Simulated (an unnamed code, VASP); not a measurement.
One calculation of CdSe, two programs

```
Cd Se
1.0
     4.24755    0.00000    0.00000
    -2.12377    3.67848    0.00000
     0.00000    0.00000    6.94145
Cd Se
2 2
Direct
  0.66667 0.33333 0.50026
  0.33333 0.66667 0.00026
  0.66667 0.33333 0.87560
  0.33333 0.66667 0.37560
```

Alike in both runs: functional LDA; k mesh 9 × 9 × 4; occupations gaussian, width 0.02 eV; no spin polarisation.

The unnamed code relaxed the structure, and its values are those at the end. VASP's run is a single point on that final structure, the one shown.

```csv
,VASP,unnamed code
version,VASP 6.6.1,unnamed code
potentials or method,"VASP PAW LDA potentials, release 64 (Cd, Se), cutoff 520 eV","scalar-relativistic, plane waves, PAW"
valence electrons in the cell,36,72
```

|  | VASP | unnamed code | unnamed code less VASP |
| --- | --- | --- | --- |
| gap on the k mesh at the Fermi level (eV) | 0.50 | 0.46 | -0.032 |
| least direct gap on the mesh (eV) | 0.50 | 0.46 | -0.032 |
| pressure (GPa) | 0.5 | 0.0 | -0.49 |

LDA's correlation is that of Perdew and Zunger in VASP and of Perdew and Wang (1992) in the unnamed code. VASP's potentials hold 36 valence electrons a cell and the unnamed code's 72, so a difference there can come from the potentials and not from the codes.

Time and hardware:

- unnamed code: 6.2 s of wall time on 8 threads of an Intel Xeon 6975P-C (Granite Rapids), started by `dft run input.yaml --threads 8 --pin off --max-ram 22528MiB --backend cpu --events-out ev --progress --plain --runs-dir out`.

Each time is that of a single run on a host shared with other jobs, which can slow it. The unnamed code's time covers its whole relaxation, of 6 steps. The unnamed code was a development build. These times show the scale of the cost.
